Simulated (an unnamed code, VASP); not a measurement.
**One calculation of AlRu, two programs**

```xyz
8
Lattice="2.9826 0.0000 0.0000 0.0000 2.9826 0.0000 0.0000 0.0000 25.4392" Properties=species:S:1:pos:R:3 pbc="T T T"
Ru    1.4913    1.4913    7.5000
Ru    1.4913    1.4913   10.4826
Ru    1.4913    1.4913   13.4652
Ru    1.4913    1.4913   16.4479
Al    0.0000    0.0000    8.9913
Al    0.0000    0.0000   11.9739
Al    0.0000    0.0000   14.9566
Al    0.0000    0.0000   17.9392
```

Alike in both runs: task single point; functional r2SCAN; k mesh 12 × 12 × 1; occupations gaussian, width 0.1 eV; no spin polarisation.

|  | VASP | unnamed code |
| --- | --- | --- |
| version | VASP 6.6.1 | unnamed code |
| potentials or method | VASP PAW PBE potentials, release 64 (Ru_pv, Al) | scalar-relativistic, plane waves, PAW |
| plane-wave cutoff (eV) | 500 | 500 |
| valence electrons in the cell | 68 | 76 |

```csv
,VASP,unnamed code,unnamed code less VASP
gap on the k mesh at the Fermi level (eV),none,none,-
rms of the force components (eV/Å),0.519,0.522,+0.0025
```

VASP's potentials were made for PBE, not for r2SCAN. A gap of «none» marks a metal or a gap that the smearing closes. With one functional, cell and mesh, what is left measures potentials, basis and numerics. VASP's potentials hold 68 valence electrons a cell and the unnamed code's 76, so a difference there can come from the potentials and not from the codes.

Time and hardware:

- unnamed code: 49 s of wall time on 1 thread of an Arm Neoverse V2, started by `dft run input.yaml --threads 1 --pin off --max-ram 2560MiB --backend cpu --events-out ev --progress --plain --runs-dir out`.

Each run was timed once on a host shared with other jobs, which can slow it. A run may also have computed things that aren't shown. The unnamed code was a development build. These times show the scale of the cost.
